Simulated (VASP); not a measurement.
# Cu (Pm-3n) in VASP: further runs, part 2 of 2

VASP 6.6.1. Earlier steps stand in the parts before.

## (3) Single point, BLYP

INCAR

```
PREC     = Accurate       # precision mode
ENCUT    = 520            # plane-wave cutoff, eV
EDIFF    = 1E-7           # SCF threshold, eV
ISMEAR   = -1             # smearing method
SIGMA    = 0.1            # smearing width, eV
LREAL    = F              # projectors in reciprocal space
LASPH    = T              # aspherical terms in the spheres
NELM     = 100            # most SCF steps
ALGO     = Normal         # electronic algorithm
ISIF     = 2              # what is computed and relaxed
LWAVE    = F              # write WAVECAR
LCHARG   = F              # write CHGCAR
GGA      = B5             # functional
ALDAX    = 1.0          
AGGAX    = 1.0          
AGGAC    = 1.0          
ALDAC    = 0.0          
NBANDS   = 54             # bands
```

KPOINTS

```
Automatic mesh
0
Gamma
  7 7 7
```

POSCAR

```
Cu
1.0
    4.7090859419      0.0000000000      0.0000000000
    0.0000000000      4.7090859419      0.0000000000
    0.0000000000      0.0000000000      4.7090859419
Cu
8
Direct
    1.0000000000      1.0000000000      1.0000000000
    0.5000000000      0.5000000000      0.5000000000
    0.2500000000      0.0000000000      0.5000000000
    0.7500000000      0.0000000000      0.5000000000
    0.5000000000      0.2500000000      0.0000000000
    0.5000000000      0.7500000000      0.0000000000
    1.0000000000      0.5000000000      0.2500000000
    1.0000000000      0.5000000000      0.7500000000
```

Potentials or basis: VASP PAW PBE potentials, release 64 (Cu).

On the command line:

```sh
$ cat potpaw_PBE.64/Cu/POTCAR > POTCAR
$ mpirun -np 1 vasp_std > vasp.out
```

OUTCAR:

```text
PREC = Accurate
   ENCUT = 520
   EDIFF = 1E-7
   ISMEAR = -1
   LREAL = F
   LASPH = T
   NELM = 100
   ISIF = 2
   GGA = B5

 ion  position               nearest neighbor table
   1  0.000  0.000  0.000-   3 2.63   4 2.63   5 2.63   6 2.63   7 2.63   8 2.63   3 2.63   4 2.63
                             7 2.63   8 2.63   5 2.63   6 2.63
   2  0.500  0.500  0.500-   3 2.63   4 2.63   5 2.63   6 2.63   7 2.63   8 2.63   5 2.63   6 2.63
                             3 2.63   4 2.63   7 2.63   8 2.63
   3  0.250  0.000  0.500-   4 2.35   4 2.35   1 2.63   1 2.63   2 2.63   2 2.63
   4  0.750  0.000  0.500-   3 2.35   3 2.35   1 2.63   1 2.63   2 2.63   2 2.63
   5  0.500  0.250  0.000-   6 2.35   6 2.35   1 2.63   2 2.63   2 2.63   1 2.63
   6  0.500  0.750  0.000-   5 2.35   5 2.35   1 2.63   2 2.63   2 2.63   1 2.63
   7  0.000  0.500  0.250-   8 2.35   8 2.35   1 2.63   2 2.63   1 2.63   2 2.63
   8  0.000  0.500  0.750-   7 2.35   7 2.35   1 2.63   2 2.63   1 2.63   2 2.63

  LATTYP: Found a simple cubic cell.
 ALAT       =     4.7090859419

  Lattice vectors:

 A1 = (   4.7090859419,   0.0000000000,   0.0000000000)
 A2 = (   0.0000000000,   4.7090859419,   0.0000000000)
 A3 = (   0.0000000000,   0.0000000000,   4.7090859419)

Analysis of symmetry for initial positions (statically):
=====================================================================
 Subroutine PRICEL returns:
 Original cell was already a primitive cell.

 Routine SETGRP: Setting up the symmetry group for a
 simple cubic supercell.

 Subroutine GETGRP returns: Found 48 space group operations
 (whereof 24 operations were pure point group operations)
 out of a pool of 48 trial point group operations.

The static configuration has the point symmetry T_h .
 The point group associated with its full space group is O_h .

Analysis of symmetry for dynamics (positions and initial velocities):
=====================================================================
 Subroutine PRICEL returns:
 Original cell was already a primitive cell.
[... 141 lines left out ...]
   GGA     = B5    functional components
   LHFCALC =     F    Hartree Fock is set to
   AEXX    =    0.0000 exact exchange contribution
   IVDW    =     0    specifies the selected vdW correction
   LEPSILON=     F    determine dielectric tensor
   LRPA    =     F    only Hartree local field effects (RPA)
 non-spin polarized calculation
  energy-cutoff  :      520.00
  volume of cell :      104.43
 maximum number of plane-waves:      2849
 NGX is ok and might be reduce to    36

 number of electron      88.0000168 magnetization

 Free energy of the ion-electron system (eV)
  ---------------------------------------------------
  ext. energy  EPLUGINS =         0.00000000
  ---------------------------------------------------
  free energy    TOTEN  =       -23.25269630 eV

  energy without entropy =      -23.18355380  energy(sigma->0) =      -23.21812505

 E-fermi :   6.9626     XC(G=0): -11.5849

 val. band max:        6.8672219119   @ k =   0.0000   0.0000   0.0000
 cond. band min:       6.9835426213   @ k =   0.1429   0.0000   0.0000
 fundamental gap:      0.1163207094
 Fermi energy:         6.9626376988

 k-point     1 :       0.0000    0.0000    0.0000
  band No.  band energies     occupation
      1      -1.6549      2.00000
      2       2.1495      2.00000
      3       2.1495      2.00000
      4       2.6073      2.00000
      5       3.0791      2.00000
      6       3.0791      2.00000
[... 1129 lines left out ...]
     53      17.4013      0.00000
     54      17.6114      0.00000

------------------------ aborting loop because EDIFF is reached ----------------------------------------

  FORCE on cell =-STRESS in cart. coord.  units (eV):
  Direction    XX          YY          ZZ          XY          YZ          ZX
  --------------------------------------------------------------------------------------
  -------------------------------------------------------------------------------------
  Total        0.3389503      0.3389503      0.3389503     -0.0000000      0.0000000      0.0000000
  in kB        5.2004002      5.2004002      5.2004002     -0.0000000      0.0000000      0.0000000
  external PRESSURE =       5.2004002 kB  Pullay stress =       0.0000000 kB

 VOLUME and BASIS-vectors are now :
 -----------------------------------------------------------------------------
  energy-cutoff  :      520.00
  volume of cell :      104.43
      direct lattice vectors                 reciprocal lattice vectors
     4.709085942  0.000000000  0.000000000     0.212355436  0.000000000  0.000000000
     0.000000000  4.709085942  0.000000000     0.000000000  0.212355436  0.000000000
     0.000000000  0.000000000  4.709085942     0.000000000  0.000000000  0.212355436

 POSITION                                       TOTAL-FORCE (eV/Angst)
 -----------------------------------------------------------------------------------
      0.00000      0.00000      0.00000         0.000000     -0.000000      0.000000
      2.35454      2.35454      2.35454         0.000000     -0.000000      0.000000
      1.17727      0.00000      2.35454         0.000000      0.000000     -0.000000
      3.53181      0.00000      2.35454        -0.000000     -0.000000      0.000000
      2.35454      1.17727      0.00000         0.000000     -0.000000      0.000000
      2.35454      3.53181      0.00000        -0.000000     -0.000000     -0.000000
      0.00000      2.35454      1.17727        -0.000000     -0.000000     -0.000000
      0.00000      2.35454      3.53181        -0.000000      0.000000      0.000000
 -----------------------------------------------------------------------------------
    total drift:                                0.000000      0.000000     -0.000000

  FREE ENERGIE OF THE ION-ELECTRON SYSTEM (eV)
  ---------------------------------------------------
  free  energy   TOTEN  =       -23.2526963035 eV

  energy  without entropy=      -23.1835538032  energy(sigma->0) =      -23.21812505
```

stdout:

```text
POSCAR found type information on POSCAR Cu
 POSCAR found :  1 types and       8 ions
 scaLAPACK will be used
 -----------------------------------------------------------------------------
|                                                                             |
|                                                                             |
|     You enforced a specific xc type in the INCAR file but a different       |
|     I HOPE YOU KNOW WHAT YOU ARE DOING!                                     |
|                                                                             |
 -----------------------------------------------------------------------------

 LDA part: xc-table for (Slater(with rela. corr.)+VWN5), standard interpolation
 POSCAR, INCAR and KPOINTS ok, starting setup
 FFT: planning ... GRIDC
 FFT: planning ... GRID_SOFT
 FFT: planning ... GRID
 WAVECAR not read
 entering main loop
```

Wall time 2.5 min (1 thread of Intel Xeon Platinum 8488C (Sapphire Rapids), shared host); peak memory 0.23 GiB.

What came out:

```
Free energy            : -23.2527 eV
Pressure               : 0.5 GPa
Band gap on the k mesh : zero (bands 44 and 45 overlap by 1.45 eV)
```

Levels at points of the mesh, in eV from the Fermi level:
```
           k point  band 41  band 42  band 43  band 44  band 45  band 46  band 47  band 48
(0.00, 0.00, 0.00)    -1.69    -0.10    -0.10    -0.10     0.90     0.90     1.00     5.86
```

Caveat: the PAW data sets were made with another functional, which shifts forces and pressure a little.

## (4) Relaxation of cell and atoms, BLYP

This run uses another cell than the first one, of 11.81 Å³/atom.

INCAR

```
PREC = Accurate
ENCUT = 600
EDIFF = 1E-7
ISMEAR = -1
SIGMA = 0.1
LREAL = False
LASPH = True
NELM = 60
ALGO = Normal
ISIF = 3
LWAVE = False
LCHARG = False
GGA = B5
ALDAX = 1.0
AGGAX = 1.0
AGGAC = 1.0
ALDAC = 0.0
IBRION = 2
NSW = 80
EDIFFG = -0.01
```

KPOINTS

```
Automatic mesh
0
Gamma
  6 6 6
```

POSCAR

```
Cu
1.0
    4.5545641985      0.0000000000      0.0000000000
    0.0000000000      4.5545641985      0.0000000000
    0.0000000000      0.0000000000      4.5545641985
Cu
8
Direct
    0.0000000000      0.0000000000      0.0000000000
    0.5000000000      0.5000000000      0.5000000000
    0.2500000000      0.0000000000      0.5000000000
    0.7500000000      0.0000000000      0.5000000000
    0.5000000000      0.2500000000      0.0000000000
    0.5000000000      0.7500000000      0.0000000000
    0.0000000000      0.5000000000      0.2500000000
    0.0000000000      0.5000000000      0.7500000000
```

On the command line:

```sh
$ cat potpaw_PBE.64/Cu/POTCAR > POTCAR
$ mpirun -np 1 vasp_std > vasp.out
```

Run time: 8.3 min. Hardware: 1 thread of Intel Xeon Platinum 8488C (Sapphire Rapids), shared host; peak memory 0.25 GiB.

Results (log left out):

| Item | Value |
| --- | --- |
| Free energy | -23.2358 eV |
| Relaxed volume | 13.14 Å³/atom |
| Relaxed cell | a = 4.720 Å, b = 4.720 Å, c = 4.720 Å, α = 90.00°, β = 90.00°, γ = 90.00° |
| Space group after relaxing (to 0.1 Å) | Pm-3n (No. 223) |
| Energy gained by relaxing | 54.0 meV/atom |
| Ionic steps | 4 |
| Pressure after relaxing | -0.1 GPa |
| Band gap on the k mesh | zero (bands 44 and 45 overlap by 1.94 eV) |

The path:
```csv
step,energy change (eV),largest force (eV/Å),pressure (GPa),volume (Å³)
1,0.0000,0.0000,14.85,94.48
2,-0.3557,0.0000,-4.54,110.25
3,-0.4319,0.0000,0.12,104.93
4,-0.4320,0.0000,-0.07,105.14
```

Final structure:
```xyz
8
Lattice="4.7198 0.0000 0.0000 0.0000 4.7198 0.0000 0.0000 0.0000 4.7198" Properties=species:S:1:pos:R:3 pbc="T T T"
Cu    0.0000    4.7198    0.0000
Cu    2.3599    2.3599    2.3599
Cu    1.1800    0.0000    2.3599
Cu    3.5399    4.7198    2.3599
Cu    2.3599    1.1800    4.7198
Cu    2.3599    3.5399    0.0000
Cu    0.0000    2.3599    1.1800
Cu    0.0000    2.3599    3.5399
```

Levels at points of the mesh, in eV from the Fermi level:
```tsv
k point	band 40	band 41	band 42	band 43	band 44	band 45	band 46	band 47	band 48	band 49
(0.00, 0.00, 0.00)	-1.67	-1.67	-0.08	-0.08	-0.08	0.90	0.90	1.00	5.84	5.84
(0.50, 0.00, 0.00)	-1.68	-1.47	-1.47	0.91	0.91	1.00	1.00	2.65	2.65	2.77
(0.50, 0.50, 0.00)	-1.74	-1.67	-1.55	-1.55	-1.41	1.29	2.70	2.70	3.02	4.08
(0.50, 0.50, 0.50)	-1.83	-1.03	-1.03	-1.03	-1.03	-1.03	-1.03	-0.81	-0.81	11.57
```

Caveat: the PAW data sets were made with another functional, which shifts forces and pressure a little.

## (5) Overview

| task | cell | k mesh | cutoff (eV) | gap on the mesh (eV) | pressure (GPa) |
| --- | --- | --- | --- | --- | --- |
| single point | a = 4.709 Å, 8 atoms | 6 × 6 × 6 | 520 | none | 0.6 |
| single point | a = 4.709 Å, 8 atoms | 7 × 7 × 7 | 520 | none | 0.5 |
| relaxation of cell and atoms | relaxed from a = 4.555 Å, 8 atoms | 6 × 6 × 6 | 600 | none | -0.1 |

Alike in all rows: level BLYP; potentials or basis VASP PAW PBE potentials, release 64 (Cu); no spin polarisation; smearing fermi-dirac 0.1 eV.

Caveats: the PAW data sets were made with another functional, which shifts forces and pressure a little.

Absolute energies hang on the potentials; compare differences alone.

The gap in the log of VASP goes by the Fermi energy; the results here count the filled bands.